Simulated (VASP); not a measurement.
Here is a VASP 6.6.1 calculation.

Contents of INCAR:

```
ALGO = Normal
EDIFF = 1E-7
EDIFFG = -0.08
ENCUT = 600
GGA = PE
GGA_COMPAT = False
IBRION = 2
ISIF = 3
ISMEAR = 0
LASPH = True
LCHARG = False
LREAL = False
LWAVE = False
NELM = 120
NELMIN = 4
NSW = 36
PREC = Accurate
SIGMA = 0.15
```

KPOINTS

```
k-points
0
Gamma
  3 3 2
```

Contents of POSCAR:

```
Ga2Te2O
1.0
    3.7944627400      0.0000000000      0.0000000000
    0.0000000000      3.7944627400      0.0000000000
    0.0000000000      0.0000000000      7.7954719800
Ga Te O
2 2 1
Direct
    0.5000000000      0.5000000000      0.7966337400
    0.5000000000      0.5000000000      0.2033662600
    0.0000000000      0.0000000000      0.8325219600
    0.0000000000      0.0000000000      0.1674780400
    0.5000000000      0.5000000000      0.5000000000
```

Potentials or basis: VASP PAW PBE potentials, release 64 (Ga_d, Te, O).

The run is started by

```sh
$ cat potpaw_PBE.64/Ga_d/POTCAR potpaw_PBE.64/Te/POTCAR potpaw_PBE.64/O/POTCAR > POTCAR
$ mpirun -np 1 vasp_std > vasp.out
```

Problem. Predict the band gap on the k mesh.

Solution. Zero (bands 22 and 23 overlap by 0.07 eV).

Problem. What does it give for the relaxed volume?

Solution. 24.46 Å³/atom.

Problem. Predict the relaxed cell.

Solution. a = 4.353 Å, b = 4.353 Å, c = 6.455 Å, α = 90.00°, β = 90.00°, γ = 90.00°.

Problem. Estimate the space group after relaxing (to 0.1 Å).

Solution. P4/mmm (No. 123).

Step by step:
```
step  energy change (eV)  largest force (eV/Å)  pressure (GPa)  volume (Å³)
   1              0.0000                3.0632            9.41       112.24
   2             -2.4667                2.3149           -4.41       134.25
   3             -2.6913                2.0532           -5.77       141.32
   4             -2.3486                6.4582            8.78       128.35
   5             -3.3905                0.3196           -1.62       134.69
   6             -3.3934                0.4594           -1.38       134.46
   7             -3.3940                0.5480           -1.23       134.32
   8             -3.4480                0.5244           -0.58       130.67
   9             -3.4896                1.1567            1.36       123.63
  10             -3.5075                1.0854            1.28       122.80
  11             -3.5394                0.8933            1.13       120.35
  12             -3.5424                0.8137            1.11       119.27
  13             -3.5674                0.5592            0.76       119.82
  14             -3.6046                0.1242           -0.15       121.46
  15             -3.6057                0.2492           -0.32       121.79
  16             -3.6136                0.1369            0.19       121.70
  17             -3.6137                0.1573            0.25       121.69
  18             -3.6148                0.0906            0.14       121.96
  19             -3.6154                0.0297           -0.01       122.32
```

Caveat: the k points lie up to 0.49 Å⁻¹ apart in the final cell; semilocal functionals underestimate gaps, and a narrow one can read as zero; a cell axis changed by over 15 % at a fixed basis, so the end point is rough; spin-orbit coupling is left out, which moves the levels of the heavy elements.

Cost: the PBE cell relaxation behind this (5 atoms in its input) took 9.4 min on one MPI rank of Intel Xeon (Emerald Rapids). The host was shared with other jobs.
